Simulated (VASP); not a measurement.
# H5CF in VASP: further runs

H5CF is run at these levels: PBE+D3(BJ); tasks: single point.

All numbers are computed with VASP 6.6.1; they aren't measurements. Logs are shortened: lines on timing, memory, paths and dates and some standing lists are left out, and cuts for length are marked.

### 1 The cell of the first run

The cell holds a disordered packing, 35 atoms: a = 7.857 Å, b = 7.857 Å, c = 7.857 Å, α = 90.00°, β = 90.00°, γ = 90.00°.

### 2 Single point, PBE+D3(BJ)

The input, INCAR:

```
PREC = Accurate
ENCUT = 520
EDIFF = 1E-6
ISMEAR = -1
SIGMA = 0.02
LREAL = Auto
LASPH = T
NELM = 80
ALGO = Normal
ISIF = 2
LWAVE = F
LCHARG = F
GGA = PE
IVDW = 12
NBANDS = 63
```

The input, KPOINTS:

```
regular mesh
0
Gamma
  1 1 1
```

The input, POSCAR:

```
H5CF
1.0
    7.8568280000      0.0000000000      0.0000000000
    0.0000000000      7.8568280000      0.0000000000
    0.0000000000      0.0000000000      7.8568280000
C H F
5 25 5
Direct
    0.3643219195      0.0534765984      0.6206189068
    0.0880389407      0.7341053176      0.1573914537
    0.5727408248      0.9333566173      0.1822803428
    0.9409350836      0.3703584168      0.6931014646
    0.9409002402      0.2311767932      0.2337261589
    0.5003334203      0.0270312353      0.6041256100
    0.3172548872     -0.0126916574      0.7340490108
    0.2948516257      0.0082329199      0.5084804057
    0.3448769170      0.1909040359      0.6345529586
    0.1641071150      0.7976870311      0.2554485977
   -0.0226749507      0.6731514535      0.2166648537
    0.1662257503      0.6377683902      0.0940664687
    0.0457546815      0.8286858575      0.0638840168
    0.5737384790      1.0554303776      0.2494297122
    0.5246505168      0.8338904828      0.2672812626
    0.7027304689      0.9022501520      0.1427222856
    0.4908401756      0.9429121002      0.0698060158
    0.9598054096      0.4231867645      0.8211625832
    0.9293572178      0.2317130030      0.7050540502
    1.0514606285      0.3962826775      0.6114506397
    0.8255255596      0.4218611146      0.6342816497
    1.0559044639      0.3093044133      0.2219199048
    0.9664480153      0.1233475983      0.3182984962
    0.9039011473      0.1830749544      0.1081862687
    0.8368782412      0.3077446992      0.2861963369
    0.0946902916      0.6424904742      0.7223301857
    0.5823076306      0.5137085502      0.1819813747
    0.8535168188      0.7529218126      0.7613758807
    0.4061168642      0.5172153619      0.8622597153
    0.6568060971      0.6282474941     -0.1016784023
    0.0373342590      0.7473120099      0.6991157899
    0.5674201210      0.4927228798      0.2993542283
    0.7366858001      0.7667448791      0.8009937719
    0.2956961975      0.5151268797      0.8116205144
    0.5938021413      0.5358257118     -0.0442281129
```

Potentials or basis: VASP PAW PBE potentials, release 64 (C, H, F).

Command:

```
$ cat potpaw_PBE.64/C/POTCAR potpaw_PBE.64/H/POTCAR potpaw_PBE.64/F/POTCAR > POTCAR
$ mpirun -np 1 vasp_gam > vasp.out
```

OUTCAR:

```text
PREC = Accurate
   ENCUT = 520
   EDIFF = 1E-6
   ISMEAR = -1
   LREAL = Auto
   LASPH = T
   NELM = 80
   ISIF = 2
   GGA = PE
   IVDW = 12
 IVDW          = 12

 ion  position               nearest neighbor table
   1  0.364  0.053  0.621-   8 1.10   9 1.10   7 1.10   6 1.10
   2  0.088  0.734  0.157-  12 1.09  10 1.10  13 1.10  11 1.10
   3  0.573  0.933  0.182-  14 1.09  16 1.10  15 1.10  17 1.10
   4  0.941  0.370  0.693-  21 1.10  19 1.10  18 1.10  20 1.10
   5  0.941  0.231  0.234-  23 1.10  25 1.10  24 1.10  22 1.10
   6  0.500  0.027  0.604-   1 1.10
   7  0.317  0.987  0.734-   1 1.10
   8  0.295  0.008  0.508-   1 1.10
   9  0.345  0.191  0.635-   1 1.10
  10  0.164  0.798  0.255-   2 1.10
  11  0.977  0.673  0.217-   2 1.10
[... 22 lines left out ...]
  34  0.296  0.515  0.812-  29 0.95
  35  0.594  0.536  0.956-  30 0.99

  LATTYP: Found a simple cubic cell.
 ALAT       =     7.8568280000

  Lattice vectors:

 A1 = (   7.8568280000,   0.0000000000,   0.0000000000)
 A2 = (   0.0000000000,   7.8568280000,   0.0000000000)
 A3 = (   0.0000000000,   0.0000000000,   7.8568280000)

Analysis of symmetry for initial positions (statically):
=====================================================================
 Subroutine PRICEL returns:
 Original cell was already a primitive cell.

 Routine SETGRP: Setting up the symmetry group for a
 simple cubic supercell.

 Subroutine GETGRP returns: Found  1 space group operations
 (whereof  1 operations were pure point group operations)
 out of a pool of 48 trial point group operations.

The static configuration has the point symmetry C_1 .

Analysis of symmetry for dynamics (positions and initial velocities):
=====================================================================
 Subroutine PRICEL returns:
 Original cell was already a primitive cell.

 Routine SETGRP: Setting up the symmetry group for a
 simple cubic supercell.

 Subroutine GETGRP returns: Found  1 space group operations
 (whereof  1 operations were pure point group operations)
 out of a pool of 48 trial point group operations.

The dynamic configuration has the point symmetry C_1 .

 Subroutine INISYM returns: Found  1 space group operations
 (whereof  1 operations are pure point group operations),
 and found     1 'primitive' translations

----------------------------------------------------------------------------------------

                                     Primitive cell

[... 132 lines left out ...]
   EDIFF  = 0.1E-05   stopping-criterion for ELM
   LREAL  =      T    real-space projection
   EDIFFG = 0.1E-04   stopping-criterion for IOM
   NSW    =      0    number of steps for IOM
[... 5 lines left out ...]
   TEBEG  =    0.0;   TEEND  =   0.0 temperature during run
   PSTRESS=    0.0 pullay stress
   NELECT =      80.0000    total number of electrons
   NUPDOWN=      -1.0000    fix difference up-down
   EMIN   =  10.00;   EMAX   =-10.00  energy-range for DOS
   EFERMI =   0.00;   METHOD = LEGACY
   ISMEAR =    -1;   SIGMA  =   0.02  broadening in eV -4-tet -1-fermi 0-gaus
   EFERMI_NEDOS =   21; number of points for ismear=-14 and -15
   IALGO  =     38    algorithm
   IMIX   =      4    mixing-type and parameters
     AMIX     =   0.40;   BMIX     =  1.00
     AMIX_MAG =   1.60;   BMIX_MAG =  1.00
  volume/ion in A,a.u.               =      13.86        93.51
  Fermi-wavevector in a.u.,A,eV,Ry     =   0.897823  1.696640 10.967477  0.806087
  Thomas-Fermi vector in A             =   2.020456
   LORBIT       =      0    0 simple, 1 ext, 2 COOP (PROOUT), +10 PAW based schemes
   GGA     = PE    functional components
   LHFCALC =     F    Hartree Fock is set to
   AEXX    =    0.0000 exact exchange contribution
   IVDW    =    12    specifies the selected vdW correction
   LEPSILON=     F    determine dielectric tensor
   LRPA    =     F    only Hartree local field effects (RPA)
 non-spin polarized calculation
  energy-cutoff  :      520.00
  volume of cell :      485.00
 maximum number of plane-waves:      6567
 NGX is ok and might be reduce to    60
   NGX = 29   NGY = 29   NGZ = 29

 number of electron      79.9999995 magnetization

 Free energy of the ion-electron system (eV)
  ---------------------------------------------------
  ext. energy  EPLUGINS =         0.00000000
  ---------------------------------------------------
  free energy    TOTEN  =      -161.32041532 eV

  energy without entropy =     -161.32041532  energy(sigma->0) =     -161.32041532

 E-fermi :  -6.1364     XC(G=0):  -5.5503

 val. band max:       -6.6856015124   @ k =   0.0000   0.0000   0.0000
 cond. band min:       0.2113900394   @ k =   0.0000   0.0000   0.0000
 fundamental gap:      6.8969915517
 Fermi energy:        -6.1363812428

 k-point     1 :       0.0000    0.0000    0.0000
  band No.  band energies     occupation
      1     -29.3496      2.00000
      2     -28.9804      2.00000
      3     -28.5104      2.00000
      4     -27.8883      2.00000
      5     -27.3014      2.00000
      6     -15.2819      2.00000
[... 44 lines left out ...]
     51       4.1237      0.00000
     52       4.2152      0.00000
 [bands above 52 left out]

------------------------ aborting loop because EDIFF is reached ----------------------------------------

 Edisp (eV)   -0.80409

 E8    (eV) :    -0.1633

  FORCE on cell =-STRESS in cart. coord.  units (eV):
  Direction    XX          YY          ZZ          XY          YZ          ZX
  --------------------------------------------------------------------------------------
  -------------------------------------------------------------------------------------
  Total      -1.04507    -0.68344    -0.95199     0.29814     0.31663    -0.21725
  in kB      -3.45235    -2.25772    -3.14485     0.98489     1.04599    -0.71769
  external pressure =       -2.95 kB  Pullay stress =        0.00 kB

 VOLUME and BASIS-vectors are now :
 -----------------------------------------------------------------------------
  energy-cutoff  :      520.00
  volume of cell :      485.00
      direct lattice vectors                 reciprocal lattice vectors
     7.856828000  0.000000000  0.000000000     0.127277828  0.000000000  0.000000000
     0.000000000  7.856828000  0.000000000     0.000000000  0.127277828  0.000000000
     0.000000000  0.000000000  7.856828000     0.000000000  0.000000000  0.127277828

 POSITION                                       TOTAL-FORCE (eV/Angst)
 -----------------------------------------------------------------------------------
      2.86241      0.42016      4.87610         0.009861      0.009610     -0.009221
      0.69171      5.76774      1.23660        -0.021559      0.020356      0.018361
      4.49993      7.33322      1.43215        -0.002517      0.000188     -0.000997
      7.39277      2.90984      5.44558         0.043119     -0.104998     -0.035505
      7.39249      1.81632      1.83635         0.005500     -0.012739     -0.023516
      3.93103      0.21238      4.74651        -0.007615     -0.002099      0.007029
[... 27 lines left out ...]
      2.32323      4.04726      6.37676        -0.322869     -0.025181     -0.156879
      4.66540      4.20989      7.50934        -0.104830     -0.012217     -0.007682
 -----------------------------------------------------------------------------------
    total drift:                               -0.010258      0.011203     -0.017004

  FREE ENERGIE OF THE ION-ELECTRON SYSTEM (eV)
  ---------------------------------------------------
  free  energy   TOTEN  =      -162.1245021831 eV

  energy  without entropy=     -162.1245021831  energy(sigma->0) =     -162.12450218
```

OSZICAR:

```text
N       E                     dE             d eps       ncg     rms          rms(c)
DAV:   1     0.590839911911E+03    0.59084E+03   -0.39673E+04   134   0.111E+03
DAV:   2    -0.102926474743E+03   -0.69377E+03   -0.65267E+03   165   0.261E+02
DAV:   3    -0.179073209801E+03   -0.76147E+02   -0.75791E+02   149   0.921E+01
DAV:   4    -0.180620148948E+03   -0.15469E+01   -0.15439E+01   156   0.152E+01
DAV:   5    -0.180653106703E+03   -0.32958E-01   -0.32942E-01   172   0.204E+00    0.223E+01
DAV:   6    -0.163738356655E+03    0.16915E+02   -0.35431E+01   148   0.196E+01    0.102E+01
DAV:   7    -0.161927318008E+03    0.18110E+01   -0.50243E+00   172   0.722E+00    0.612E+00
DAV:   8    -0.161349220760E+03    0.57810E+00   -0.64467E-01   164   0.369E+00    0.870E-01
DAV:   9    -0.161324756041E+03    0.24465E-01   -0.11759E-01   156   0.143E+00    0.540E-01
DAV:  10    -0.161326814138E+03   -0.20581E-02   -0.38308E-02   140   0.827E-01    0.417E-01
DAV:  11    -0.161321863412E+03    0.49507E-02   -0.50811E-03   156   0.370E-01    0.210E-01
DAV:  12    -0.161320658347E+03    0.12051E-02   -0.38521E-03   164   0.284E-01    0.540E-02
DAV:  13    -0.161320489633E+03    0.16871E-03   -0.34001E-04   148   0.121E-01    0.252E-02
DAV:  14    -0.161320433170E+03    0.56463E-04   -0.12908E-04   156   0.705E-02    0.147E-02
DAV:  15    -0.161320423784E+03    0.93853E-05   -0.69631E-05   148   0.414E-02    0.969E-03
DAV:  16    -0.161320417935E+03    0.58493E-05   -0.82863E-06   140   0.132E-02    0.648E-03
DAV:  17    -0.161320415415E+03    0.25206E-05   -0.42415E-06   140   0.128E-02    0.215E-03
DAV:  18    -0.161320415316E+03    0.98534E-07   -0.12776E-06   116   0.487E-03
   1 F= -.16212450E+03 E0= -.16212450E+03  d E =-.135127E-11
```

Run time: 57 s. Hardware: 1 thread of Intel Xeon 8481C, shared host; peak memory 0.44 GiB.

Results:

```
Free energy                : -162.1245 eV
Pressure                   : -0.3 GPa
Largest force              : 0.360 eV/Å
Band gap on the k mesh     : 6.90 eV
Dispersion energy per atom : -0.023 eV
```

Forces in eV/Å, atoms in the order of the input:
```
C    0.010  0.010 -0.009
C   -0.022  0.020  0.018
C   -0.003  0.000 -0.001
C    0.043 -0.105 -0.036
C    0.005 -0.013 -0.024
H   -0.008 -0.002  0.007
H   -0.009  0.018  0.005
H   -0.007 -0.005 -0.005
H    0.003 -0.006  0.020
H   -0.009 -0.004 -0.003
H    0.013  0.010 -0.010
H    0.005 -0.028 -0.002
H    0.007  0.001  0.026
H   -0.009  0.018  0.002
H   -0.003 -0.006  0.010
H    0.008  0.007 -0.005
H   -0.014  0.010 -0.019
H   -0.010 -0.029 -0.034
H   -0.037  0.048  0.006
H   -0.058  0.012  0.041
H   -0.012 -0.012  0.001
H    0.006 -0.004  0.007
H    0.000 -0.011  0.011
H    0.009 -0.007 -0.005
H   -0.002  0.002  0.011
H    0.196  0.088  0.061
H    0.023  0.027 -0.238
H    0.199 -0.008 -0.071
H    0.232  0.095  0.119
H    0.077  0.090 -0.074
F   -0.048 -0.107  0.037
F   -0.010 -0.030  0.219
F   -0.148 -0.040  0.100
F   -0.323 -0.025 -0.157
F   -0.105 -0.012 -0.008
```

Caveat: the k points lie up to 0.80 Å⁻¹ apart.

### 3 Single point, PBE+D3(BJ)

This run uses another cell than the first one, of 11.69 Å³/atom.

The input, INCAR:

```
SYSTEM = H5CF
  ALGO = Normal
  EDIFF = 1E-6
  ENCUT = 520
  GGA = PE
  ISIF = 2
  ISMEAR = -1
  IVDW = 12
  LASPH = .TRUE.
  LCHARG = .FALSE.
  LREAL = Auto
  LWAVE = .FALSE.
  NBANDS = 63
  NELM = 60
  PREC = Accurate
  SIGMA = 0.02
```

The input, KPOINTS:

```
k-points
0
G
  1 1 1
  0 0 0
```

The input, POSCAR:

```
H5CF
1.0
    7.3007740000      0.0000000000      0.0000000000
    0.0000000000      7.4268460000      0.0000000000
    0.0000000000      0.0000000000      7.5434460000
C H F
5 25 5
Direct
    0.4248864572      0.1037856447      0.5934820770
    0.1307395627      0.6413085716      0.2946929030
    0.5802946373      0.9492050865      0.2033818496
    0.9385854157      0.2172927781      0.7266175167
    1.0336301329      0.1890035151      0.1910532666
    0.2852711233      0.1515852086      0.5861379534
    0.4933860437      0.1951434027      0.5054188762
    0.4259137456     -0.0246268739      0.5304869949
    0.4937969591      0.1152979340      0.7227333502
    0.0576103301      0.5441206132      0.3712096567
    0.1038793969      0.7734911967      0.3588147910
    0.0637877573      0.6494681592      0.1718312824
    0.2792991538      0.6073372196      0.3015995607
    0.5754732306      1.0696330582      0.2892842343
    0.6935976925      0.8577126818      0.2473935652
    0.5928275550      0.9696713787      0.0653812594
    0.4532122211      0.8696962344      0.2257191209
    1.0722561745      0.2318346173      0.8000454964
    0.8298846122      0.1912117203      0.8204605693
    0.9347639031      0.0963935431      0.6486160304
    0.9036713094      0.3272452398      0.6391376037
    1.0151252456      0.3385420945      0.2076371992
    1.1836005333      0.1609566160      0.2127409675
    1.0095504942      0.1676620197      0.0464906887
    0.9380375286      0.1205626184      0.2796864987
    0.1462995567      0.6496566645      0.7608326486
    0.5766374908      0.5428818640      0.1519862408
    0.8796875509      0.7767900398      0.7285529717
    0.3813431288      0.5550000633      0.8708089115
    0.6607518600      0.7112709756     -0.1179567004
    0.0615414201      0.7059928266      0.6734853010
    0.5996487496      0.4643290032      0.2465451466
    0.7610836878      0.8268247383      0.7698736095
    0.2577534930      0.5169354528      0.8344859896
    0.5813219256      0.6231447373     -0.0593495334
```

Potentials or basis: VASP PAW PBE potentials, release 64 (C, H, F).

Command:

```
$ cat potpaw_PBE.64/C/POTCAR potpaw_PBE.64/H/POTCAR potpaw_PBE.64/F/POTCAR > POTCAR
$ mpirun -np 1 vasp_gam > vasp.out
```

OUTCAR:

```text
SYSTEM = H5CF
   EDIFF = 1E-6
   ENCUT = 520
   GGA = PE
   ISIF = 2
   ISMEAR = -1
   IVDW = 12
   LASPH = .TRUE.
   LREAL = Auto
   NELM = 60
   PREC = Accurate
 IVDW          = 12

 ion  position               nearest neighbor table
   1  0.425  0.104  0.593-   8 1.07   7 1.07   6 1.08   9 1.10
   2  0.131  0.641  0.295-  12 1.05  10 1.07  11 1.11  13 1.11
   3  0.580  0.949  0.203-  16 1.06  14 1.11  17 1.11  15 1.12
   4  0.939  0.217  0.727-  20 1.07  21 1.08  19 1.08  18 1.13
   5  0.034  0.189  0.191-  25 1.09  24 1.12  22 1.13  23 1.13
   6  0.285  0.152  0.586-   1 1.08
   7  0.493  0.195  0.505-   1 1.07
   8  0.426  0.975  0.530-   1 1.07
   9  0.494  0.115  0.723-   1 1.10
  10  0.058  0.544  0.371-   2 1.07
  11  0.104  0.773  0.359-   2 1.11
[... 12 lines left out ...]
  24  0.010  0.168  0.046-   5 1.12
  25  0.938  0.121  0.280-   5 1.09
  26  0.146  0.650  0.761-  31 1.00  34 1.39
  27  0.577  0.543  0.152-  32 0.94
  28  0.880  0.777  0.729-  33 0.99
  29  0.381  0.555  0.871-  34 0.98
  30  0.661  0.711  0.882-  35 0.98
  31  0.062  0.706  0.673-  26 1.00
  32  0.600  0.464  0.247-  27 0.94
  33  0.761  0.827  0.770-  28 0.99
  34  0.258  0.517  0.834-  29 0.98  26 1.39
[... 238 lines left out ...]
      1     -29.0441      2.00000
      2     -28.6960      2.00000
      3     -28.2265      2.00000
      4     -27.6067      2.00000
      5     -26.9201      2.00000
      6     -14.7047      2.00000
[... 44 lines left out ...]
     51       4.8991      0.00000
     52       5.0454      0.00000
 [bands above 52 left out]

------------------------ aborting loop because EDIFF is reached ----------------------------------------

 Edisp (eV)   -0.95682

 E8    (eV) :    -0.1951

  FORCE on cell =-STRESS in cart. coord.  units (eV):
  Direction    XX          YY          ZZ          XY          YZ          ZX
  --------------------------------------------------------------------------------------
  -------------------------------------------------------------------------------------
  Total      -3.07871     2.62259     5.49456     0.88413    -1.45674    -2.39999
  in kB     -12.05969    10.27303    21.52287     3.46324    -5.70622    -9.40106
  external pressure =        6.58 kB  Pullay stress =        0.00 kB

 VOLUME and BASIS-vectors are now :
 -----------------------------------------------------------------------------
  energy-cutoff  :      520.00
  volume of cell :      409.02
      direct lattice vectors                 reciprocal lattice vectors
     7.300774000  0.000000000  0.000000000     0.136971779  0.000000000  0.000000000
     0.000000000  7.426846000  0.000000000     0.000000000  0.134646659  0.000000000
     0.000000000  0.000000000  7.543446000     0.000000000  0.000000000  0.132565408

 POSITION                                       TOTAL-FORCE (eV/Angst)
 -----------------------------------------------------------------------------------
      3.10200      0.77080      4.47690        -0.045317      0.910169      0.112734
      0.95450      4.76290      2.22300         0.841792      1.181420      1.775261
      4.23660      7.04960      1.53420        -0.176243     -1.387455      1.841503
      6.85240      1.61380      5.48120         0.576617     -0.232692      0.680693
      0.24553      1.40370      1.44120         0.918725      1.421011     -0.959657
      2.08270      1.12580      4.42150        -0.525129      0.077475      0.635751
[... 27 lines left out ...]
      1.88180      3.83920      6.29490         1.038139      0.086671      0.569085
      4.24410      4.62800      7.09575        -0.871074     -0.700969      0.313340
 -----------------------------------------------------------------------------------
    total drift:                                0.012952     -0.008602     -0.000444

  FREE ENERGIE OF THE ION-ELECTRON SYSTEM (eV)
  ---------------------------------------------------
  free  energy   TOTEN  =      -161.3316199901 eV

  energy  without entropy=     -161.3316199901  energy(sigma->0) =     -161.33161999
```

stdout:

```text
POSCAR found type information on POSCAR C H F
 POSCAR found :  3 types and      35 ions
 scaLAPACK will be used
 LDA part: xc-table for (Slater+PW92), standard interpolation
 POSCAR, INCAR and KPOINTS ok, starting setup
 FFT: planning ... GRIDC
 FFT: planning ... GRID_SOFT
 FFT: planning ... GRID
 WAVECAR not read
 entering main loop
```

Run time: 42 s. Hardware: 1 thread of Intel Xeon 8481C, shared host; peak memory 0.37 GiB.

What came out:

| Property | Result |
| --- | --- |
| Free energy | -161.3316 eV |
| Pressure | 0.7 GPa |
| Largest force | 2.312 eV/Å |
| Band gap on the k mesh | 6.29 eV |
| Dispersion energy per atom | -0.027 eV |

Forces in eV/Å, atoms in the order of the input:
```
C   -0.045  0.910  0.113
C    0.842  1.181  1.775
C   -0.176 -1.387  1.842
C    0.577 -0.233  0.681
C    0.919  1.421 -0.960
H   -0.525  0.077  0.636
H    0.676  0.511 -0.479
H    0.271 -1.090  0.046
H   -0.456 -0.326 -0.076
H   -0.365 -0.637  0.610
H    0.410 -0.401 -0.111
H   -0.122 -0.146 -1.861
H   -0.685  0.206 -0.486
H    0.174 -0.245 -0.715
H   -0.329  0.570 -0.134
H    0.201  0.689 -1.221
H    0.243  0.373 -0.037
H   -0.926  0.061 -0.796
H   -0.382  0.411  0.509
H    0.475 -0.591 -0.597
H    0.082  0.548 -0.054
H    0.059 -1.024  0.019
H   -0.954 -0.077  0.252
H   -0.189 -0.348  0.962
H    0.200 -0.261 -0.157
H   -0.278 -0.164 -0.488
H    0.130  0.277 -0.459
H    0.211 -0.037  0.060
H   -0.367 -0.068 -0.159
H    0.379  0.466 -0.615
F   -0.374  0.465  0.376
F    0.025 -0.396  0.646
F    0.133 -0.120 -0.004
F    1.038  0.087  0.569
F   -0.871 -0.701  0.313
```

Caveat: the k points lie up to 0.86 Å⁻¹ apart; the atoms stand as in a frame of molecular dynamics.
